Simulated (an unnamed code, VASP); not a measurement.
## Ga: VASP beside the unnamed code

```xyz
4
Lattice="2.2357 -3.7971 0.0000 2.2357 3.7971 0.0000 0.0000 0.0000 4.4923" Properties=species:S:1:pos:R:3 pbc="T T T"
Ga    2.2357   -1.1846    1.8719
Ga    2.2357   -2.6125    4.1181
Ga    2.2357    1.1846    2.6204
Ga    2.2357    2.6125    0.3743
```

Alike in both runs: functional PBEsol; k mesh 12 × 12 × 10; occupations gaussian, width 0.1 eV; no spin polarisation.

The unnamed code relaxed the structure, and its values are those at the end. VASP's run is a single point on that final structure, the one shown.

|  | VASP | unnamed code |
| --- | --- | --- |
| version | VASP 6.6.1 | unnamed code |
| potentials or method | VASP PAW PBE potentials, release 64 (Ga_d) | scalar-relativistic, plane waves, PAW |
| plane-wave cutoff (eV) | 520 | 420 |
| valence electrons in the cell | 52 | 52 |

|  | VASP | unnamed code | unnamed code less VASP |
| --- | --- | --- | --- |
| gap on the k mesh at the Fermi level (eV) | none | none | - |
| pressure (GPa) | 0.0 | 0.0 | -0.02 |
| rms of the force components (eV/Å) | 0.003 | 0.001 | -0.0025 |

VASP's potentials were made for PBE, not for PBEsol, and the unnamed code warns of the same on its side. A gap of «none» marks a metal or a gap that the smearing closes.

Run times:

- unnamed code: 88 s of wall time on 2 threads of an Intel Xeon 6975P-C (Granite Rapids), started by `dft run input.yaml --threads 2 --pin off --max-ram 5120MiB --backend cpu --events-out ev --progress --plain --runs-dir out`.

Each run was timed once on a host shared with other jobs, which can slow it. The unnamed code's time covers its whole relaxation, of 6 steps. The unnamed code was a development build.
